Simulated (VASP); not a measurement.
# Zn4O (P31m) in VASP: notebook

Runs on Zn4O. Level: PBE. Tasks: single point.

Program: VASP 6.6.1. These are calculated values, not measurements. Logs are shortened: lines on timing, memory, paths and dates and some standing lists are left out, and cuts for length are marked.

## 1. The cell of the first run

The structure is trigonal, space group P31m (No. 157). The conventional cell has a = 4.590 Å, b = 4.590 Å, c = 5.343 Å, α = 90.00°, β = 90.00°, γ = 120.00°. Zn (site symmetry m) has 1 O at 2.10 Å and 7 Zn at 2.59 to 2.77 Å within 2.8 Å. Within 2.5 Å of Zn (site symmetry 3m) lie 1 O at 1.87 Å. Within 2.5 Å of O (site symmetry 3m) lie 4 Zn at 1.87 to 2.10 Å.

The cell was generated, and may not be a known phase.

## 2. Single point, PBE

INCAR

```
SYSTEM = Zn4O
PREC = Accurate
ENCUT = 520
EDIFF = 1E-6
ISMEAR = 0
SIGMA = 0.1
LREAL = .FALSE.
LASPH = .TRUE.
NELM = 60
ALGO = Normal
ISIF = 2
LWAVE = .FALSE.
LCHARG = .TRUE.
GGA = PE
LELF = .TRUE.
LVHAR = .TRUE.
NBANDS = 35
```

KPOINTS

```
regular mesh
0
G
  12 12 6
  0 0 0
```

POSCAR

```
Zn4O
1.0
    4.5901023754      0.0000000000      0.0000000000
   -2.2950511877      3.9751452631      0.0000000000
    0.0000000000      0.0000000000      5.3430075374
Zn O
4 1
Direct
    0.3482467112      0.0000000000      0.6492952365
    0.0000000000      0.3482467112      0.6492952365
    0.6517532888      0.6517532888      0.6492952365
    0.0000000000      0.0000000000      0.2527672648
    0.0000000000      0.0000000000      0.9033298558
```

Potentials or basis: VASP PAW PBE potentials, release 64 (Zn, O).

On the command line:

```sh
> cat potpaw_PBE.64/Zn/POTCAR potpaw_PBE.64/O/POTCAR > POTCAR
> mpirun -np 1 vasp_std > vasp.out
```

OUTCAR:

```text
SYSTEM = Zn4O
   PREC = Accurate
   ENCUT = 520
   EDIFF = 1E-6
   ISMEAR = 0
   LREAL = .FALSE.
   LASPH = .TRUE.
   NELM = 60
   ISIF = 2
   GGA = PE

 ion  position               nearest neighbor table
   1  0.348  0.000  0.649-   5 2.10   3 2.59   2 2.59   3 2.59   2 2.59   4 2.65   2 2.77   3 2.77

   2  0.000  0.348  0.649-   5 2.10   3 2.59   3 2.59   1 2.59   1 2.59   4 2.65   1 2.77   3 2.77

   3  0.652  0.652  0.649-   5 2.10   2 2.59   2 2.59   1 2.59   1 2.59   4 2.65   1 2.77   2 2.77

   4  0.000  0.000  0.253-   5 1.87   1 2.65   3 2.65   2 2.65
   5  0.000  0.000  0.903-   4 1.87   1 2.10   3 2.10   2 2.10

  LATTYP: Found a hexagonal cell.
 ALAT       =     4.5901023754
 C/A-ratio  =     1.1640279672

  Lattice vectors:

 A1 = (   4.5901023754,   0.0000000000,   0.0000000000)
 A2 = (  -2.2950511877,   3.9751452631,   0.0000000000)
 A3 = (   0.0000000000,   0.0000000000,   5.3430075374)

Analysis of symmetry for initial positions (statically):
=====================================================================
 Subroutine PRICEL returns:
 Original cell was already a primitive cell.

 Routine SETGRP: Setting up the symmetry group for a
 hexagonal supercell.

 Subroutine GETGRP returns: Found  6 space group operations
 (whereof  6 operations were pure point group operations)
 out of a pool of 24 trial point group operations.

The static configuration has the point symmetry C_3v.

Analysis of symmetry for dynamics (positions and initial velocities):
=====================================================================
 Subroutine PRICEL returns:
 Original cell was already a primitive cell.

 Routine SETGRP: Setting up the symmetry group for a
 hexagonal supercell.

 Subroutine GETGRP returns: Found  6 space group operations
 (whereof  6 operations were pure point group operations)
 out of a pool of 24 trial point group operations.

The dynamic configuration has the point symmetry C_3v.

 Subroutine INISYM returns: Found  6 space group operations
 (whereof  6 operations are pure point group operations),
 and found     1 'primitive' translations

----------------------------------------------------------------------------------------

                                     Primitive cell

  volume of cell :      97.4902

  direct lattice vectors                    reciprocal lattice vectors
     4.590102375  0.000000000  0.000000000     0.217860065  0.125781567  0.000000000
    -2.295051188  3.975145263  0.000000000     0.000000000  0.251563134  0.000000000
     0.000000000  0.000000000  5.343007537     0.000000000  0.000000000  0.187160507

  length of vectors
     4.590102375  4.590102375  5.343007537     0.251563134  0.251563134  0.187160507

  position of ions in fractional coordinates (direct lattice)
     0.348246711  0.000000000  0.649295237
     0.000000000  0.348246711  0.649295237
     0.651753289  0.651753289  0.649295237
     0.000000000  0.000000000  0.252767265
     0.000000000  0.000000000  0.903329856

  ion indices of the primitive-cell ions
   primitive index   ion index
                 1           1
                 2           2
                 3           3
                 4           4
                 5           5

----------------------------------------------------------------------------------------

 KPOINTS: regular mesh

Automatic generation of k-mesh.
 Grid dimensions read from file:
 generate k-points for:   12   12    6

 Generating k-lattice:

  Cartesian coordinates                     Fractional coordinates (reciprocal lattice)
     0.018155005  0.010481797  0.000000000     0.083333333  0.000000000  0.000000000
     0.000000000  0.020963594  0.000000000     0.000000000  0.083333333  0.000000000
     0.000000000  0.000000000  0.031193418     0.000000000  0.000000000  0.166666667

  Length of vectors
     0.020963594  0.020963594  0.031193418

  Shift w.r.t. Gamma in fractional coordinates (k-lattice)
     0.000000000  0.000000000  0.000000000

 Subroutine IBZKPT returns following result:
 ===========================================

 Found    100 irreducible k-points:

 Following reciprocal coordinates:
            Coordinates               Weight
  0.000000  0.000000  0.000000      1.000000
  0.083333  0.000000  0.000000      6.000000
  0.166667  0.000000  0.000000      6.000000
  0.250000  0.000000  0.000000      6.000000
  0.333333  0.000000  0.000000      6.000000
  0.416667  0.000000  0.000000      6.000000
[... 16 lines left out ...]
  0.250000  0.000000  0.166667     12.000000
  0.333333  0.000000  0.166667     12.000000
 [... further k-points ...]
   k-points           NKPTS =    100   k-points in BZ     NKDIM =    100   number of bands    NBANDS=     35
   number of dos      NEDOS =    301   number of ions     NIONS =      5
   total plane-waves  NPLWV =  51840
   dimension x,y,z NGX =    36 NGY =   36 NGZ =   40
   dimension x,y,z NGXF=    72 NGYF=   72 NGZF=   80
   ions per type =               4   1
   NGX,Y,Z   is equivalent  to a cutoff of  13.04, 13.04, 12.45 a.u.
   NGXF,Y,Z  is equivalent  to a cutoff of  26.08, 26.08, 24.89 a.u.
 SYSTEM =  Zn4O
   PREC   = accura    normal or accurate (medium, high low for compatibility)
   ISTART =      0    job   : 0-new  1-cont  2-samecut
   ICHARG =      2    charge: 1-file 2-atom 10-const
   ISPIN  =      1    spin polarized calculation?
   LNONCOLLINEAR =      F non collinear calculations
   LSORBIT =      F    spin-orbit coupling
   LASPH  =      T    aspherical Exc in radial PAW
   ENCUT  =  520.0 eV  38.22 Ry    6.18 a.u.   8.53  8.53  9.93*2*pi/ulx,y,z
   NELM   =     60;   NELMIN=  2; NELMDL= -5     # of ELM steps
   EDIFF  = 0.1E-05   stopping-criterion for ELM
   LREAL  =      F    real-space projection
   EDIFFG = 0.1E-04   stopping-criterion for IOM
   NSW    =      0    number of steps for IOM
   IBRION =     -1    ionic relax: 0-MD 1-quasi-New 2-CG
   NFREE  =      0    steps in history (QN), initial steepest desc. (CG)
   ISIF   =      2    stress and relaxation
   ISYM   =      2    0-nonsym 1-usesym 2-fastsym
   POTIM  = 0.5000    time-step for ionic-motion
   TEBEG  =    0.0;   TEEND  =   0.0 temperature during run
   PSTRESS=    0.0 pullay stress
   NELECT =      54.0000    total number of electrons
   NUPDOWN=      -1.0000    fix difference up-down
   EMIN   =  10.00;   EMAX   =-10.00  energy-range for DOS
   EFERMI =   0.00;   METHOD = LEGACY
   ISMEAR =     0;   SIGMA  =   0.10  broadening in eV -4-tet -1-fermi 0-gaus
   EFERMI_NEDOS =   21; number of points for ismear=-14 and -15
   IALGO  =     38    algorithm
   IMIX   =      4    mixing-type and parameters
     AMIX     =   0.40;   BMIX     =  1.00
     AMIX_MAG =   1.60;   BMIX_MAG =  1.00
  volume/ion in A,a.u.               =      19.50       131.58
  Fermi-wavevector in a.u.,A,eV,Ry     =   1.344474  2.540687 24.594027  1.807610
  Thomas-Fermi vector in A             =   2.472465
   LORBIT       =      0    0 simple, 1 ext, 2 COOP (PROOUT), +10 PAW based schemes
   GGA     = PE    functional components
   LHFCALC =     F    Hartree Fock is set to
   AEXX    =    0.0000 exact exchange contribution
   IVDW    =     0    specifies the selected vdW correction
   LEPSILON=     F    determine dielectric tensor
   LRPA    =     F    only Hartree local field effects (RPA)
 non-spin polarized calculation
 Gauss-broadening in eV      SIGMA  =   0.10
  energy-cutoff  :      520.00
  volume of cell :       97.49
 maximum number of plane-waves:      2660
 NGX is ok and might be reduce to    36

 number of electron      54.0000098 magnetization

 Free energy of the ion-electron system (eV)
  ---------------------------------------------------
  ext. energy  EPLUGINS =         0.00000000
  ---------------------------------------------------
  free energy    TOTEN  =       -10.85374696 eV

  energy without entropy =      -10.84751892  energy(sigma->0) =      -10.85063294

 E-fermi :   1.2837     XC(G=0):  -9.2241

 val. band max:        1.2800725812   @ k =  -0.0833   0.1667   0.3333
 cond. band min:       1.2837903912   @ k =   0.0833   0.0833   0.0000
 fundamental gap:      0.0037178100
 Fermi energy:         1.2836607176

 k-point     1 :       0.0000    0.0000    0.0000
  band No.  band energies     occupation
      1     -17.7921      2.00000
      2      -7.6500      2.00000
      3      -6.8898      2.00000
      4      -6.6393      2.00000
      5      -6.6393      2.00000
      6      -6.4271      2.00000
[... 27 lines left out ...]
     34       7.7961      0.00000
     35       7.7961      0.00000

 k-point     2 :       0.0833    0.0000    0.0000
  band No.  band energies     occupation
      1     -17.7900      2.00000
      2      -7.6062      2.00000
      3      -6.9038      2.00000
      4      -6.6450      2.00000
      5      -6.6269      2.00000
      6      -6.5029      2.00000
[... 27 lines left out ...]
     34       7.5780      0.00000
     35       7.7096      0.00000

 k-point     3 :       0.1667    0.0000    0.0000
  band No.  band energies     occupation
      1     -17.7844      2.00000
      2      -7.4823      2.00000
      3      -6.9309      2.00000
      4      -6.6749      2.00000
      5      -6.6438      2.00000
      6      -6.5598      2.00000
[... 27 lines left out ...]
     34       7.3677      0.00000
     35       7.5915      0.00000

 k-point     4 :       0.2500    0.0000    0.0000
  band No.  band energies     occupation
      1     -17.7769      2.00000
      2      -7.3089      2.00000
      3      -6.9445      2.00000
      4      -6.7835      2.00000
      5      -6.6551      2.00000
      6      -6.6040      2.00000
[... 27 lines left out ...]
     34       7.5304      0.00000
     35       7.8216      0.00000

 k-point     5 :       0.3333    0.0000    0.0000
  band No.  band energies     occupation
      1     -17.7694      2.00000
      2      -7.1776      2.00000
      3      -6.9023      2.00000
      4      -6.8598      2.00000
      5      -6.6529      2.00000
      6      -6.6314      2.00000
[... 638 lines left out ...]
 k-point    22 :       0.1667    0.0000    0.1667
  band No.  band energies     occupation
      1     -17.7802      2.00000
      2      -7.6341      2.00000
      3      -6.8842      2.00000
      4      -6.6668      2.00000
      5      -6.6295      2.00000
      6      -6.5467      2.00000
[... 27 lines left out ...]
     34       7.4941      0.00000
     35       7.8381      0.00000

 k-point    23 :       0.2500    0.0000    0.1667
  band No.  band energies     occupation
      1     -17.7729      2.00000
      2      -7.4787      2.00000
      3      -6.8989      2.00000
      4      -6.7424      2.00000
      5      -6.6352      2.00000
      6      -6.6173      2.00000
[... 27 lines left out ...]
     34       7.7694      0.00000
     35       7.9095      0.00000

 k-point    24 :       0.3333    0.0000    0.1667
  band No.  band energies     occupation
      1     -17.7655      2.00000
      2      -7.3447      2.00000
      3      -6.9071      2.00000
      4      -6.7683      2.00000
      5      -6.6542      2.00000
      6      -6.6254      2.00000
[... 27 lines left out ...]
     34       8.2130      0.00000
     35       8.3917      0.00000

 [... further k-points ...]

------------------------ aborting loop because EDIFF is reached ----------------------------------------

  FORCE on cell =-STRESS in cart. coord.  units (eV):
  Direction    XX          YY          ZZ          XY          YZ          ZX
  --------------------------------------------------------------------------------------
  -------------------------------------------------------------------------------------
  Total        0.1506402      0.1506402      0.3208960     -0.0000000      0.0000000      0.0000000
  in kB        2.4756568      2.4756568      5.2736791     -0.0000000      0.0000000      0.0000000
  external PRESSURE =       3.4083309 kB  Pullay stress =       0.0000000 kB

 VOLUME and BASIS-vectors are now :
 -----------------------------------------------------------------------------
  energy-cutoff  :      520.00
  volume of cell :       97.49
      direct lattice vectors                 reciprocal lattice vectors
     4.590102375  0.000000000  0.000000000     0.217860065  0.125781567  0.000000000
    -2.295051188  3.975145263  0.000000000     0.000000000  0.251563134  0.000000000
     0.000000000  0.000000000  5.343007537     0.000000000  0.000000000  0.187160507

 POSITION                                       TOTAL-FORCE (eV/Angst)
 -----------------------------------------------------------------------------------
      1.59849      0.00000      3.46919         0.025030      0.000000     -0.015225
     -0.79924      1.38433      3.46919        -0.012515      0.021677     -0.015225
      1.49581      2.59081      3.46919        -0.012515     -0.021677     -0.015225
      0.00000      0.00000      1.35054        -0.000000     -0.000000      0.097327
      0.00000      0.00000      4.82650        -0.000000      0.000000     -0.051654
 -----------------------------------------------------------------------------------
    total drift:                               -0.000000     -0.000000      0.000470

  FREE ENERGIE OF THE ION-ELECTRON SYSTEM (eV)
  ---------------------------------------------------
  free  energy   TOTEN  =       -10.8537469562 eV

  energy  without entropy=      -10.8475189198  energy(sigma->0) =      -10.85063294
```

It took 9.3 min on 1 thread of Intel Xeon 8259CL, shared host; peak memory 0.39 GiB.

Results:

* Free energy: -10.8537 eV
* Pressure: 0.3 GPa
* Largest force: 0.097 eV/Å
* Band gap on the k mesh: zero (bands 27 and 28 overlap by 2.35 eV)

Forces in eV/Å, atoms in the order of the input:
```
Zn   0.025  0.000 -0.015
Zn  -0.013  0.022 -0.015
Zn  -0.013 -0.022 -0.015
Zn   0.000  0.000  0.097
O    0.000  0.000 -0.052
```

## 3. Single point, PBE, collinear spin, ferromagnetic start

This run uses another cell than the first one, of 19.41 Å³/atom.

INCAR

```
PREC = Accurate ; ENCUT = 600
EDIFF = 1E-6 ; ISMEAR = 0
SIGMA = 0.1 ; LREAL = False
LASPH = True ; NELM = 200
ALGO = Normal ; ISIF = 2
LWAVE = False ; LCHARG = False
ISPIN = 2 ; MAGMOM = 0 0 0 0 1
LORBIT = 11 ; GGA = PE
NBANDS = 39 ; GGA_COMPAT = False
```

KPOINTS

```
Automatic mesh
0
Gamma
  6 6 4
```

POSCAR

```
Zn4O
1.0
    4.5811228032      0.0000000000      0.0000000000
   -2.2905614016      3.9673687254      0.0000000000
    0.0000000000      0.0000000000      5.3399628228
Zn O
4 1
Direct
    0.3490941584      0.0000000000      0.6490820762
    0.0000000000      0.3490941584      0.6490820762
    0.6509058416      0.6509058416      0.6490820762
    0.0000000000      0.0000000000      0.2533696528
    0.0000000000      0.0000000000      0.9033669485
```

Potentials or basis: VASP PAW PBE potentials, release 64 (Zn, O).

On the command line:

```sh
> cat potpaw_PBE.64/Zn/POTCAR potpaw_PBE.64/O/POTCAR > POTCAR
> mpirun -np 1 vasp_std > vasp.out
```

It took 5 min on 1 thread of Oxide Virtual Turin-like, shared host; peak memory 0.37 GiB.

It converged, with:

```
Free energy                                           : -10.8522 eV
Pressure                                              : 0.5 GPa
Largest force                                         : 0.072 eV/Å
Band gap on the k mesh                                : zero (filled and empty bands overlap)
Net moment                                            : 0.00 μB per cell
Valence electrons inside the program's atomic spheres : Zn 10.77, 10.75 (each value once); O 4.96
```

Forces on the atoms (eV/Å):
```
Zn   0.026  0.000 -0.036
Zn  -0.013  0.023 -0.036
Zn  -0.013 -0.023 -0.036
Zn   0.000  0.000  0.072
O    0.000  0.000  0.037
```

Stress tensor (GPa, compression positive):
```
0.59 0.00 0.00
0.00 0.59 0.00
0.00 0.00 0.25
```

Levels at points of the mesh, in eV from the Fermi level:
Spin up:
| k point | band 23 | band 24 | band 25 | band 26 | band 27 | band 28 | band 29 | band 30 | band 31 | band 32 |
| --- | --- | --- | --- | --- | --- | --- | --- | --- | --- | --- |
| (0.00, 0.00, 0.00) | -4.72 | -3.79 | -3.79 | -1.13 | 2.02 | 2.30 | 2.52 | 2.52 | 3.05 | 3.05 |
| (0.50, 0.00, 0.00) | -5.55 | -4.18 | -3.84 | -2.33 | -1.31 | 1.23 | 1.70 | 3.99 | 4.37 | 4.64 |
| (0.00, 0.00, 0.50) | -3.58 | -3.58 | -3.55 | -2.29 | 2.13 | 2.21 | 2.21 | 2.80 | 2.80 | 3.55 |
| (0.50, 0.00, 0.50) | -5.49 | -3.76 | -3.19 | -2.76 | -1.01 | 0.61 | 1.33 | 1.83 | 4.83 | 5.18 |
Spin down:
```
           k point  band 24  band 25  band 26  band 27  band 28  band 29  band 30  band 31
(0.00, 0.00, 0.00)    -3.79    -3.79    -1.13     2.02     2.30     2.52     2.52     3.05
(0.50, 0.00, 0.00)    -4.18    -3.84    -2.33    -1.31     1.23     1.70     3.99     4.37
(0.00, 0.00, 0.50)    -3.58    -3.55    -2.29     2.13     2.21     2.21     2.80     2.80
(0.50, 0.00, 0.50)    -3.76    -3.19    -2.76    -1.01     0.61     1.33     1.83     4.83
```

The gap in the log of VASP goes by the Fermi energy; the results here count the filled bands.